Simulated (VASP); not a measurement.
Write the native input for VASP 6.6.1 that does the following.

* Task: single point
* Functional: PBEsol
* Potentials or basis: VASP PAW PBE potentials, release 64 (Ti_sv, W_sv)
* Cutoff: 400 eV
* k mesh: 4 × 4 × 2
* Occupations: methfessel-paxton, width 0.1 eV
* Spin: no spin polarisation
* Dipole correction: no
* Further INCAR settings: ALGO = Normal; EDIFF = 1e-06; NBANDS = 104

The structure of Ti14W (a cell with a defect) lies in POSCAR:

```
Ti14W
1.0
    5.8787149800      0.0000000600      0.0000000000
   -2.9393575400      5.0911164800      0.0000000000
    0.0000000000      0.0000000000      9.2970418700
Ti W
14 1
Direct
    0.1669339500      0.3393951500      0.1240304600
    0.3292566600      0.1766598000      0.8750415000
    0.1692738600      0.8426625900      0.1269191800
    0.3525117900      0.6756501400      0.3779809800
    0.1543128200      0.8616664400      0.6154892400
    0.3248979900      0.6717379200      0.8732878400
    0.6629359000      0.3368590300      0.1274864500
    0.8322599400      0.1553939100      0.3781578300
    0.6447481500      0.3523572900      0.6156890000
    0.8340800200      0.1812474400      0.8737026400
    0.6671108000      0.8392917800      0.1223666800
    0.8303540600      0.6774457100      0.3725556300
    0.6572809400      0.8507433300      0.6272420100
    0.8362530100      0.6697593200      0.8751970400
    0.1368482700      0.3702644800      0.6245426100
```

The input as run:

INCAR

```
PREC = Accurate
ENCUT = 400
EDIFF = 1E-6
ISMEAR = 1
SIGMA = 0.1
LREAL = False
LASPH = True
NELM = 120
ALGO = Normal
ISIF = 2
LWAVE = False
LCHARG = False
GGA = PS
NBANDS = 104
GGA_COMPAT = False
```

KPOINTS

```
Automatic mesh
0
Gamma
  4 4 2
```

Potentials or basis: VASP PAW PBE potentials, release 64 (Ti_sv, W_sv).

Run with:

```bash
$ cat potpaw_PBE.64/Ti_sv/POTCAR potpaw_PBE.64/W_sv/POTCAR > POTCAR
$ mpirun -np 1 vasp_std > vasp.out
```

Results of the run:

- Pressure: -8.6 GPa
- Largest force: 0.104 eV/Å
- Band gap on the k mesh: zero (band 91 reaches 7.94 eV, above the bottom of band 92 at 7.36 eV)

Caveat: the PAW data sets were made with another functional, which shifts forces and pressure a little; spin-orbit coupling is left out, which moves the levels of the heavy elements.

Run time: 15 min on 1 thread of Intel Xeon 6975P-C (shared host), peak memory 0.47 GiB.
